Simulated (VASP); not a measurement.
# K (Cmcm) in VASP: a series of runs

K is run at these levels: PBE; tasks: single point.

All numbers are computed with VASP 6.6.1; they aren't measurements. Logs are shortened: lines on timing, memory, paths and dates and some standing lists are left out, and cuts for length are marked.

### Step 1. The cell of the first run

Symmetry: Cmcm, No. 63, orthorhombic system. Conventional cell: a = 4.793 Å, b = 8.034 Å, c = 7.308 Å, α = 90.00°, β = 90.00°, γ = 90.00°.

### Step 2. Single point, PBE (strain along c alone, the other axes held: -4.5 %, then relaxed in part)

Contents of INCAR:

```
PREC = Accurate ; ENCUT = 520
EDIFF = 1E-6 ; ISMEAR = 0
SIGMA = 0.1 ; LREAL = F
LASPH = T ; NELM = 100
ALGO = Normal ; ISIF = 2
LWAVE = F ; LCHARG = T
GGA = PE ; LELF = T
LVHAR = T ; NBANDS = 26
```

Contents of KPOINTS:

```
regular mesh
0
Gamma
  10 6 6
```

Contents of POSCAR:

```
K
1.0
    4.7930905481      0.0000000000      0.0000000000
    0.0000000000      8.0336568041      0.0000000000
    0.0000000000      0.0000000000      7.3084507149
K
4
Direct
    0.5000000000      0.6777580757      0.2500000000
    0.5000000000      0.3222419243      0.7500000000
    0.0000000000      0.1777580757      0.2500000000
    0.0000000000      0.8222419243      0.7500000000
```

Potentials or basis: VASP PAW PBE potentials, release 64 (K_sv).

Launch:

```
$ cat potpaw_PBE.64/K_sv/POTCAR > POTCAR
$ mpirun -np 1 vasp_std > vasp.out
```

OUTCAR:

```text
PREC = Accurate
   ENCUT = 520
   EDIFF = 1E-6
   ISMEAR = 0
   LREAL = F
   LASPH = T
   NELM = 100
   ISIF = 2
   GGA = PE

 ion  position               nearest neighbor table
   1  0.500  0.678  0.250-
   2  0.500  0.322  0.750-
   3  0.000  0.178  0.250-
   4  0.000  0.822  0.750-

  LATTYP: Found a simple orthorhombic cell.
 ALAT       =     4.7930905481
 B/A-ratio  =     1.5247887853
 C/A-ratio  =     1.6760911824

  Lattice vectors:

 A1 = (  -4.7930905481,   0.0000000000,   0.0000000000)
 A2 = (   0.0000000000,   0.0000000000,   7.3084507149)
 A3 = (   0.0000000000,   8.0336568041,   0.0000000000)

Analysis of symmetry for initial positions (statically):
=====================================================================
 Subroutine PRICEL returns following result:

  LATTYP: Found a base centered orthorhombic cell.
 ALAT       =     4.7930905481
 B/A-ratio  =     1.6760911824
 C/A-ratio  =     1.5247887853

  Lattice vectors:

 A1 = (   2.3965452741,  -4.0168284020,   0.0000000000)
 A2 = (   2.3965452741,   4.0168284021,   0.0000000000)
 A3 = (   0.0000000000,   0.0000000000,   7.3084507149)

   2 primitive cells build up your supercell.

 Routine SETGRP: Setting up the symmetry group for a
 simple orthorhombic supercell.

 Subroutine GETGRP returns: Found  8 space group operations
 (whereof  4 operations were pure point group operations)
 out of a pool of  8 trial point group operations.

The static configuration has the point symmetry C_2h.
 The point group associated with its full space group is D_2h.

Analysis of symmetry for dynamics (positions and initial velocities):
=====================================================================
 Subroutine PRICEL returns following result:

  LATTYP: Found a base centered orthorhombic cell.
 ALAT       =     4.7930905481
 B/A-ratio  =     1.6760911824
 C/A-ratio  =     1.5247887853

  Lattice vectors:

 A1 = (   2.3965452741,  -4.0168284020,   0.0000000000)
 A2 = (   2.3965452741,   4.0168284021,   0.0000000000)
 A3 = (   0.0000000000,   0.0000000000,   7.3084507149)

   2 primitive cells build up your supercell.

 Routine SETGRP: Setting up the symmetry group for a
 simple orthorhombic supercell.

 Subroutine GETGRP returns: Found  8 space group operations
 (whereof  4 operations were pure point group operations)
 out of a pool of  8 trial point group operations.

The dynamic configuration has the point symmetry C_2h.
 The point group associated with its full space group is D_2h.

 Subroutine INISYM returns: Found  8 space group operations
 (whereof  4 operations are pure point group operations),
 and found     2 'primitive' translations

----------------------------------------------------------------------------------------

                                     Primitive cell

  volume of cell :     140.7098

  direct lattice vectors                    reciprocal lattice vectors
     2.396545274 -4.016828402  0.000000000     0.208633655 -0.124476316  0.000000000
     2.396545274  4.016828402  0.000000000     0.208633655  0.124476316  0.000000000
     0.000000000  0.000000000  7.308450715     0.000000000  0.000000000  0.136827905

  length of vectors
     4.677428745  4.677428745  7.308450715     0.242945169  0.242945169  0.136827905

  position of ions in fractional coordinates (direct lattice)
     0.822241924  0.177758076  0.250000000
     0.177758076  0.822241924  0.750000000

  ion indices of the primitive-cell ions
   primitive index   ion index
                 1           1
                 2           2

----------------------------------------------------------------------------------------

 KPOINTS: regular mesh

Automatic generation of k-mesh.
 Grid dimensions read from file:
 generate k-points for:   10    6    6

 Generating k-lattice:

  Cartesian coordinates                     Fractional coordinates (reciprocal lattice)
     0.020863366  0.000000000  0.000000000     0.100000000  0.000000000  0.000000000
     0.000000000  0.020746053  0.000000000     0.000000000  0.166666667  0.000000000
     0.000000000  0.000000000  0.022804651     0.000000000  0.000000000  0.166666667

  Length of vectors
     0.020863366  0.020746053  0.022804651

  Shift w.r.t. Gamma in fractional coordinates (k-lattice)
     0.000000000  0.000000000  0.000000000

 Subroutine IBZKPT returns following result:
 ===========================================

 Found     96 irreducible k-points:

 Following reciprocal coordinates:
            Coordinates               Weight
  0.000000  0.000000  0.000000      1.000000
  0.100000  0.000000  0.000000      2.000000
  0.200000  0.000000  0.000000      2.000000
  0.300000  0.000000  0.000000      2.000000
  0.400000  0.000000  0.000000      2.000000
  0.500000  0.000000  0.000000      1.000000
[... 16 lines left out ...]
  0.400000  0.500000  0.000000      2.000000
  0.500000  0.500000  0.000000      1.000000
 [... further k-points ...]
   k-points           NKPTS =     96   k-points in BZ     NKDIM =     96   number of bands    NBANDS=     26
   number of dos      NEDOS =    301   number of ions     NIONS =      4
   total plane-waves  NPLWV = 116640
   dimension x,y,z NGX =    36 NGY =   60 NGZ =   54
   dimension x,y,z NGXF=    72 NGYF=  120 NGZF=  108
   ions per type =               4
   NGX,Y,Z   is equivalent  to a cutoff of  12.49, 12.42, 12.28 a.u.
   NGXF,Y,Z  is equivalent  to a cutoff of  24.97, 24.83, 24.57 a.u.
 SYSTEM =  unknown system
   PREC   = accura    normal or accurate (medium, high low for compatibility)
   ISTART =      0    job   : 0-new  1-cont  2-samecut
   ICHARG =      2    charge: 1-file 2-atom 10-const
   ISPIN  =      1    spin polarized calculation?
   LNONCOLLINEAR =      F non collinear calculations
   LSORBIT =      F    spin-orbit coupling
   LASPH  =      T    aspherical Exc in radial PAW
   ENCUT  =  520.0 eV  38.22 Ry    6.18 a.u.   8.91 14.94 13.59*2*pi/ulx,y,z
   NELM   =    100;   NELMIN=  2; NELMDL= -5     # of ELM steps
   EDIFF  = 0.1E-05   stopping-criterion for ELM
   LREAL  =      F    real-space projection
[... 7 lines left out ...]
   TEBEG  =    0.0;   TEEND  =   0.0 temperature during run
   PSTRESS=    0.0 pullay stress
   NELECT =      36.0000    total number of electrons
   NUPDOWN=      -1.0000    fix difference up-down
   EMIN   =  10.00;   EMAX   =-10.00  energy-range for DOS
   EFERMI =   0.00;   METHOD = LEGACY
   ISMEAR =     0;   SIGMA  =   0.10  broadening in eV -4-tet -1-fermi 0-gaus
   EFERMI_NEDOS =   21; number of points for ismear=-14 and -15
   IALGO  =     38    algorithm
   IMIX   =      4    mixing-type and parameters
     AMIX     =   0.40;   BMIX     =  1.00
     AMIX_MAG =   1.60;   BMIX_MAG =  1.00
  volume/ion in A,a.u.               =      70.35       474.78
  Fermi-wavevector in a.u.,A,eV,Ry     =   0.824880  1.558798  9.257778  0.680427
  Thomas-Fermi vector in A             =   1.936642
   LORBIT       =      0    0 simple, 1 ext, 2 COOP (PROOUT), +10 PAW based schemes
   GGA     = PE    functional components
   LHFCALC =     F    Hartree Fock is set to
   AEXX    =    0.0000 exact exchange contribution
   IVDW    =     0    specifies the selected vdW correction
   LEPSILON=     F    determine dielectric tensor
   LRPA    =     F    only Hartree local field effects (RPA)
 non-spin polarized calculation
 Gauss-broadening in eV      SIGMA  =   0.10
  energy-cutoff  :      520.00
  volume of cell :      281.42
 maximum number of plane-waves:      7628
 NGX is ok and might be reduce to    36

 number of electron      36.0000002 magnetization

 Free energy of the ion-electron system (eV)
  ---------------------------------------------------
  ext. energy  EPLUGINS =         0.00000000
  ---------------------------------------------------
  free energy    TOTEN  =        -4.18538343 eV

  energy without entropy =       -4.17397956  energy(sigma->0) =       -4.17968149

 E-fermi :  -0.0091     XC(G=0):  -5.7582

 val. band max:       -0.0407046022   @ k =   0.3000   0.3333   0.3333
 cond. band min:       0.0026060751   @ k =   0.5000   0.5000   0.0000
 fundamental gap:      0.0433106773
 Fermi energy:        -0.0090838452

 k-point     1 :       0.0000    0.0000    0.0000
  band No.  band energies     occupation
      1     -32.1232      2.00000
      2     -32.1190      2.00000
      3     -32.1174      2.00000
      4     -32.1162      2.00000
      5     -15.6574      2.00000
      6     -15.6370      2.00000
[... 18 lines left out ...]
     25       3.0187      0.00000
     26       3.7577      0.00000

 k-point     2 :       0.1000    0.0000    0.0000
  band No.  band energies     occupation
      1     -32.1230      2.00000
      2     -32.1189      2.00000
      3     -32.1173      2.00000
      4     -32.1163      2.00000
      5     -15.6554      2.00000
      6     -15.6356      2.00000
[... 18 lines left out ...]
     25       3.0459      0.00000
     26       3.5204      0.00000

 k-point     3 :       0.2000    0.0000    0.0000
  band No.  band energies     occupation
      1     -32.1222      2.00000
      2     -32.1185      2.00000
      3     -32.1172      2.00000
      4     -32.1166      2.00000
      5     -15.6496      2.00000
      6     -15.6317      2.00000
[... 18 lines left out ...]
     25       2.9475      0.00000
     26       3.1232      0.00000

 k-point     4 :       0.3000    0.0000    0.0000
  band No.  band energies     occupation
      1     -32.1212      2.00000
      2     -32.1181      2.00000
      3     -32.1171      2.00000
      4     -32.1170      2.00000
      5     -15.6407      2.00000
      6     -15.6276      2.00000
[... 18 lines left out ...]
     25       2.6833      0.00000
     26       2.7728      0.00000

 k-point     5 :       0.4000    0.0000    0.0000
  band No.  band energies     occupation
      1     -32.1200      2.00000
      2     -32.1178      2.00000
      3     -32.1176      2.00000
      4     -32.1171      2.00000
      5     -15.6300      2.00000
      6     -15.6256      2.00000
[... 18 lines left out ...]
     25       2.6369      0.00000
     26       2.7499      0.00000

 k-point     6 :       0.5000    0.0000    0.0000
  band No.  band energies     occupation
      1     -32.1188      2.00000
      2     -32.1188      2.00000
      3     -32.1173      2.00000
      4     -32.1173      2.00000
      5     -15.6217      2.00000
      6     -15.6217      2.00000
[... 427 lines left out ...]
 k-point    21 :       0.2000    0.5000    0.0000
  band No.  band energies     occupation
      1     -32.1205      2.00000
      2     -32.1205      2.00000
      3     -32.1167      2.00000
      4     -32.1167      2.00000
      5     -15.6371      2.00000
      6     -15.6371      2.00000
[... 18 lines left out ...]
     25       2.8022      0.00000
     26       2.8022      0.00000

 k-point    22 :       0.3000    0.5000    0.0000
  band No.  band energies     occupation
      1     -32.1198      2.00000
      2     -32.1198      2.00000
      3     -32.1169      2.00000
      4     -32.1169      2.00000
      5     -15.6300      2.00000
      6     -15.6300      2.00000
[... 18 lines left out ...]
     25       2.8263      0.00000
     26       2.8293      0.00000

 k-point    23 :       0.4000    0.5000    0.0000
  band No.  band energies     occupation
      1     -32.1191      2.00000
      2     -32.1191      2.00000
      3     -32.1171      2.00000
      4     -32.1171      2.00000
      5     -15.6314      2.00000
      6     -15.6314      2.00000
[... 18 lines left out ...]
     25       2.5525      0.00000
     26       2.5526      0.00000

 k-point    24 :       0.5000    0.5000    0.0000
  band No.  band energies     occupation
      1     -32.1188      2.00000
      2     -32.1188      2.00000
      3     -32.1173      2.00000
      4     -32.1173      2.00000
      5     -15.6341      2.00000
      6     -15.6341      2.00000
[... 18 lines left out ...]
     25       2.3397      0.00000
     26       2.3397      0.00000

 [... further k-points ...]

------------------------ aborting loop because EDIFF is reached ----------------------------------------

  FORCE on cell =-STRESS in cart. coord.  units (eV):
  Direction    XX          YY          ZZ          XY          YZ          ZX
  --------------------------------------------------------------------------------------
  -------------------------------------------------------------------------------------
  Total        0.1998908      0.1386930      0.6543035      0.0000000     -0.0000000      0.0000000
  in kB        1.1380183      0.7896069      3.7250801      0.0000000     -0.0000000      0.0000000
  external PRESSURE =       1.8842351 kB  Pullay stress =       0.0000000 kB

 VOLUME and BASIS-vectors are now :
 -----------------------------------------------------------------------------
  energy-cutoff  :      520.00
  volume of cell :      281.42
      direct lattice vectors                 reciprocal lattice vectors
     4.793090548  0.000000000  0.000000000     0.208633655  0.000000000  0.000000000
     0.000000000  8.033656804  0.000000000     0.000000000  0.124476316  0.000000000
     0.000000000  0.000000000  7.308450715     0.000000000  0.000000000  0.136827905

 POSITION                                       TOTAL-FORCE (eV/Angst)
 -----------------------------------------------------------------------------------
      2.39655      5.44488      1.82711         0.000000     -0.004220      0.000000
      2.39655      2.58878      5.48134        -0.000000      0.004220     -0.000000
      0.00000      1.42805      1.82711        -0.000000     -0.004220      0.000000
      0.00000      6.60561      5.48134        -0.000000      0.004220     -0.000000
 -----------------------------------------------------------------------------------
    total drift:                                0.000000      0.000000      0.000000

  FREE ENERGIE OF THE ION-ELECTRON SYSTEM (eV)
  ---------------------------------------------------
  free  energy   TOTEN  =        -4.1853834275 eV

  energy  without entropy=       -4.1739795602  energy(sigma->0) =       -4.17968149
```

Run time: 3.9 min. Hardware: 1 thread of Intel Xeon 6975P-C (Granite Rapids), shared host; peak memory 0.64 GiB.

What came out:

- Free energy: -4.1854 eV
- Pressure: 0.2 GPa
- Largest force: 0.004 eV/Å
- Band gap on the k mesh: zero (bands 18 and 19 overlap by 1.49 eV)

Forces in eV/Å, atoms in the order of the input:
```
K    0.000 -0.004  0.000
K    0.000  0.004  0.000
K    0.000 -0.004  0.000
K    0.000  0.004  0.000
```

Stress tensor (GPa, compression positive):
```
0.11 0.00 0.00
0.00 0.08 0.00
0.00 0.00 0.37
```

Caveat: the cell differs from its parent crystal (strain along c alone, the other axes held: -4.5 %, then relaxed in part).

### Step 3. Single point, PBE (strain along c alone, the other axes held: +4.5 %, then relaxed in part)

Contents of INCAR:

```
SYSTEM = K
PREC = Accurate
ENCUT = 520
EDIFF = 1E-6
ISMEAR = 0
SIGMA = 0.1
LREAL = .False.
LASPH = .True.
NELM = 100
ALGO = Normal
ISIF = 2
LWAVE = .False.
LCHARG = .False.
GGA = PE
NBANDS = 26
```

Contents of KPOINTS:

```
Automatic mesh
0
Gamma
  10 6 6
  0 0 0
```

POSCAR: that of step 2 with these lines changed.

```diff
@@ -4,3 +4,3 @@
     0.0000000000      8.0336568041      0.0000000000
-    0.0000000000      0.0000000000      7.3084507149
+    0.0000000000      0.0000000000      7.9972052325
 K
```

Potentials or basis: VASP PAW PBE potentials, release 64 (K_sv).

Launch:

```
$ cat potpaw_PBE.64/K_sv/POTCAR > POTCAR
$ mpirun -np 1 vasp_std > vasp.out
```

Run time: 4.8 min. Hardware: 1 thread of Intel Xeon 6975P-C (Granite Rapids), shared host; peak memory 0.7 GiB.

It converged, with:

```yaml
Free_energy: -4.1929 eV
Pressure: -0.1 GPa
Band_gap_on_the_k_mesh: zero (bands 18 and 19 overlap by 1.61 eV)
```

Forces on the atoms (eV/Å):
```
K    0.000 -0.002  0.000
K    0.000  0.002  0.000
K    0.000 -0.002  0.000
K    0.000  0.002  0.000
```

Stress tensor (GPa, compression positive):
```
-0.09  0.00  0.00
 0.00 -0.06  0.00
 0.00  0.00 -0.27
```

Levels at points of the mesh, in eV from the Fermi level:
```csv
k point,band 14,band 15,band 16,band 17,band 18,band 19,band 20,band 21,band 22,band 23
"(0.00, 0.00, 0.00)",-15.60,-15.60,-15.60,-2.08,0.21,0.24,0.39,0.44,1.61,1.95
"(0.50, 0.00, 0.00)",-15.62,-15.61,-15.61,-0.34,-0.34,1.47,1.47,1.51,1.51,1.52
"(0.00, 0.50, 0.00)",-15.61,-15.60,-15.60,-1.43,-1.43,0.80,0.80,0.88,0.88,2.56
"(0.50, 0.50, 0.00)",-15.61,-15.61,-15.61,0.16,0.16,0.27,0.27,1.64,1.64,2.00
"(0.00, 0.00, 0.50)",-15.60,-15.60,-15.60,-1.43,-1.43,0.72,0.72,0.93,0.93,2.56
"(0.50, 0.00, 0.50)",-15.61,-15.61,-15.61,0.22,0.22,0.22,0.22,1.86,1.86,1.86
"(0.00, 0.50, 0.50)",-15.61,-15.61,-15.61,-0.81,-0.81,-0.81,-0.81,2.66,2.66,2.66
"(0.50, 0.50, 0.50)",-15.61,-15.61,-15.61,0.62,0.62,0.62,0.62,0.84,0.84,0.84
```

Caveat: the cell differs from its parent crystal (strain along c alone, the other axes held: +4.5 %, then relaxed in part).

The gap in the log of VASP goes by the Fermi energy; the results here count the filled bands.